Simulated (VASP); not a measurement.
Sr: single point with PBEsol

The system is Sr.

```xyz
1
Lattice="4.1831 0.0000 0.0000 0.0000 10.2465 0.0000 2.0916 -3.4155 1.2076" Properties=species:S:1:pos:R:3 pbc="T T T"
Sr    0.0000    0.0000    0.0000
```

```
Program                : VASP 6.6.1
Task                   : single point
Functional             : PBEsol
Potentials or basis    : VASP PAW PBE potentials, release 64 (Sr_sv)
Cutoff                 : 520 eV
k mesh                 : 8 × 4 × 28
Occupations            : gaussian, width 0.1 eV
Spin                   : no spin polarisation
Dipole correction      : no
Further INCAR settings : ALGO = Fast; EDIFF = 1e-07; NBANDS = 11; ISYM = 0
```

The pressure is 0.0 GPa. The band gap on the k mesh is zero (bands 5 and 6 overlap by 0.01 eV).

Levels at points of the mesh, in eV from the Fermi level:
```csv
k point,band 2,band 3,band 4,band 5,band 6,band 7,band 8,band 9
"(0.00, 0.00, 0.00)",-18.33,-18.33,-18.33,-3.77,2.38,2.38,2.38,3.95
"(0.50, 0.00, 0.00)",-18.56,-18.42,-18.41,-0.73,0.27,1.18,5.09,5.41
"(0.00, 0.50, 0.00)",-18.57,-18.36,-18.36,-1.19,0.14,2.21,2.21,5.08
"(0.50, 0.50, 0.00)",-18.57,-18.36,-18.36,-1.19,0.14,2.21,2.21,5.08
"(0.00, 0.00, 0.50)",-18.56,-18.42,-18.41,-0.73,0.26,1.18,5.09,5.41
"(0.50, 0.00, 0.50)",-18.56,-18.42,-18.41,-0.73,0.27,1.18,5.09,5.41
"(0.00, 0.50, 0.50)",-18.57,-18.36,-18.36,-1.19,0.14,2.21,2.21,5.08
"(0.50, 0.50, 0.50)",-18.57,-18.36,-18.36,-1.19,0.14,2.21,2.21,5.08
```

It took 8.5 min on 1 thread of Intel(R) Xeon(R) Platinum 8488C (Sapphire Rapids), on a shared host, peak memory 0.47 GiB.

Caveat: the PAW data sets were made with another functional, which shifts forces and pressure a little.
